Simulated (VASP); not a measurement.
# MoS2 in VASP: notebook, part 2 of 2

VASP 6.6.1.

## Step 3: Single point, PBE+D3(BJ)

This run uses another cell than the first one.

Input file INCAR:

```
ALGO = Normal
DIPOL = 0.5 0.5 0.500
EDIFF = 1E-6
ENCUT = 400
GGA = PE
GGA_COMPAT = False
IDIPOL = 3
ISIF = 2
ISMEAR = 0
IVDW = 12
LASPH = True
LCHARG = True
LDIPOL = True
LELF = True
LREAL = False
LVACPOTAV = True
LVHAR = True
LWAVE = False
NBANDS = 20
NELM = 120
NELMDL = -8
PREC = Accurate
SIGMA = 0.1
```

Input file KPOINTS:

```
k-points
0
Gamma
  15 15 1
```

Input file POSCAR:

```
MoS2
1.0
    2.9780000000      0.0000000000      0.0000000000
   -1.4890000000      2.5790236525      0.0000000000
    0.0000000000      0.0000000000     32.0000000000
Mo S
1 2
Direct
    0.0000000000      0.0000000000      0.5000000000
    0.3333333333      0.6666666667      0.5492031250
    0.6666666667      0.3333333333      0.4507968750
```

Potentials or basis: VASP PAW PBE potentials, release 64 (Mo_sv, S).

Launch:

```bash
> cat potpaw_PBE.64/Mo_sv/POTCAR potpaw_PBE.64/S/POTCAR > POTCAR
> mpirun -np 1 vasp_std > vasp.out
```

OUTCAR:

```text
EDIFF = 1E-6
   ENCUT = 400
   GGA = PE
   ISIF = 2
   ISMEAR = 0
   IVDW = 12
   LASPH = True
   LREAL = False
   NELM = 120
   NELMDL = -8
   PREC = Accurate
 IVDW          = 12

 ion  position               nearest neighbor table
   1  0.000  0.000  0.500-   2 2.33   3 2.33   3 2.33   2 2.33   3 2.33   2 2.33
   2  0.333  0.667  0.549-   1 2.33   1 2.33   1 2.33
   3  0.667  0.333  0.451-   1 2.33   1 2.33   1 2.33

  LATTYP: Found a hexagonal cell.
 ALAT       =     2.9780000000
 C/A-ratio  =    10.7454667562

  Lattice vectors:

 A1 = (   2.9780000000,   0.0000000000,   0.0000000000)
 A2 = (  -1.4890000000,   2.5790236525,   0.0000000000)
 A3 = (   0.0000000000,   0.0000000000,  32.0000000000)

Analysis of symmetry for initial positions (statically):
=====================================================================
 Subroutine PRICEL returns:
 Original cell was already a primitive cell.

 Routine SETGRP: Setting up the symmetry group for a
 hexagonal supercell.

 Subroutine GETGRP returns: Found 12 space group operations
 (whereof 12 operations were pure point group operations)
 out of a pool of 24 trial point group operations.

The static configuration has the point symmetry D_3d.

Analysis of symmetry for dynamics (positions and initial velocities):
=====================================================================
 Subroutine PRICEL returns:
 Original cell was already a primitive cell.

 Routine SETGRP: Setting up the symmetry group for a
 hexagonal supercell.

 Subroutine GETGRP returns: Found 12 space group operations
 (whereof 12 operations were pure point group operations)
 out of a pool of 24 trial point group operations.

The dynamic configuration has the point symmetry D_3d.

 Subroutine INISYM returns: Found 12 space group operations
 (whereof 12 operations are pure point group operations),
 and found     1 'primitive' translations

----------------------------------------------------------------------------------------

                                     Primitive cell
[... 118 lines left out ...]
   GGA     = PE    functional components
   LHFCALC =     F    Hartree Fock is set to
   AEXX    =    0.0000 exact exchange contribution
   IVDW    =    12    specifies the selected vdW correction
   LEPSILON=     F    determine dielectric tensor
   LRPA    =     F    only Hartree local field effects (RPA)
 non-spin polarized calculation
 Gauss-broadening in eV      SIGMA  =   0.10
  energy-cutoff  :      400.00
  volume of cell :      245.77
 maximum number of plane-waves:      4515
 NGX is ok and might be reduce to    20
   NGX =  9   NGY =  9   NGZ =105

 number of electron      25.9999998 magnetization

 dipolmoment           0.000000      0.000000     -0.000000 electrons x Angstroem

 Free energy of the ion-electron system (eV)
  ---------------------------------------------------
  ext. energy  EPLUGINS =         0.00000000
  ---------------------------------------------------
  free energy    TOTEN  =       -20.49533126 eV

  energy without entropy =      -20.49069916  energy(sigma->0) =      -20.49301521

 E-fermi :  -2.1932     XC(G=0):  -2.5672

 val. band max:       -2.2199385870   @ k =   0.2667   0.2667   0.0000
 cond. band min:      -2.0745484769   @ k =   0.2000   0.1333   0.0000
 fundamental gap:      0.1453901101
 Fermi energy:        -2.1931685809

 k-point     1 :       0.0000    0.0000    0.0000
  band No.  band energies     occupation
      1     -63.8363      2.00000
      2     -38.0918      2.00000
      3     -37.6929      2.00000
      4     -37.6929      2.00000
      5     -18.0082      2.00000
      6     -16.6567      2.00000
[... 541 lines left out ...]
     19       5.0712      0.00000
     20       6.9342      0.00000

 [... further k-points ...]

------------------------ aborting loop because EDIFF is reached ----------------------------------------

 vacuum level on the upper side and lower side of the slab       (xc-potential included)        -0.139        -0.139

 Edisp (eV)   -1.07844

 E8    (eV) :    -0.4671

  FORCE on cell =-STRESS in cart. coord.  units (eV):
  Direction    XX          YY          ZZ          XY          YZ          ZX
  --------------------------------------------------------------------------------------
  -------------------------------------------------------------------------------------
  Total       6.41080     6.41080     6.56805     0.00000     0.00000     0.00000
  in kB      41.79199    41.79199    42.81709     0.00000     0.00000     0.00000
  external pressure =       42.13 kB  Pullay stress =        0.00 kB

 VOLUME and BASIS-vectors are now :
 -----------------------------------------------------------------------------
  energy-cutoff  :      400.00
  volume of cell :      245.77
      direct lattice vectors                 reciprocal lattice vectors
     2.978000000  0.000000000  0.000000000     0.335795836  0.193871816  0.000000000
    -1.489000000  2.579023653  0.000000000     0.000000000  0.387743633  0.000000000
     0.000000000  0.000000000 32.000000000     0.000000000  0.000000000  0.031250000

 POSITION                                       TOTAL-FORCE (eV/Angst)
 -----------------------------------------------------------------------------------
      0.00000      0.00000     16.00000        -0.000000      0.000000      0.000000
     -0.00000      1.71935     17.57450         0.000000     -0.000000      2.127412
      1.48900      0.85967     14.42550        -0.000000      0.000000     -2.127412
 -----------------------------------------------------------------------------------
    total drift:                               -0.000000      0.000000      0.000000

  FREE ENERGIE OF THE ION-ELECTRON SYSTEM (eV)
  ---------------------------------------------------
  free  energy   TOTEN  =       -21.5737707547 eV

  energy  without entropy=      -21.5691386513  energy(sigma->0) =      -21.57145470

 vacuum level on the upper side and lower side of the slab         2.760         2.760
```

Run time: 2.5 min. Hardware: 1 thread of Intel Xeon (Emerald Rapids), shared host; peak memory 0.32 GiB.

Results:

```yaml
Free_energy: -21.5738 eV
Largest_force: 2.127 eV/Å
Band_gap_on_the_k_mesh: zero (bands 13 and 14 overlap by 0.47 eV)
Dispersion_energy_per_atom: -0.359 eV
Work_function_of_the_upper_face: 4.95 eV
Work_function_of_the_lower_face: 4.95 eV
```

Forces in eV/Å, atoms in the order of the input:
```
Mo   0.000  0.000  0.000
S    0.000  0.000  2.127
S    0.000  0.000 -2.127
```

The gap in the log of VASP goes by the Fermi energy; the results here count the filled bands.